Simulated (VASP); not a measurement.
Input of a VASP 6.6.1 run:

File INCAR:

```
  PREC = Accurate
  ENCUT = 600
  EDIFF = 1E-6
  ISMEAR = -1
  SIGMA = 0.05
  LREAL = F
  LASPH = T
  NELM = 120
  ALGO = Normal
  ISIF = 2
  LWAVE = F
  LCHARG = F
  GGA = PE
  NBANDS = 11
  GGA_COMPAT = F
```

Contents of KPOINTS:

```
Automatic mesh
0
Gamma
  11 11 11
```

POSCAR

```
C
1.0
    0.0000000000      1.7833400000      1.7833400000
    1.7833400000      0.0000000000      1.7833400000
    1.7833400000      1.7833400000      0.0000000000
C
2
Direct
    0.5000000000      0.5000000000      0.5000000000
    0.7500000000      0.7500000000      0.7500000000
```

Potentials or basis: VASP PAW PBE potentials, release 64 (C).

Run with:

```console
$ cat potpaw_PBE.64/C/POTCAR > POTCAR
$ mpirun -np 1 vasp_std > vasp.out
```

**Question.** Estimate the pressure.

**Answer.** 1.8 GPa.

**Question.** What does it give for the band gap on the k mesh?

**Answer.** 4.13 eV (least direct gap 5.59 eV).

Caveat: an odd mesh through Γ misses points on the zone boundary, where band edges can lie.

Cost: the PBE single point behind this (2 atoms in its input) needed 6.2 s (wall time) on one MPI rank of Intel Xeon 8481C. The host was shared with other jobs, which can slow a run.
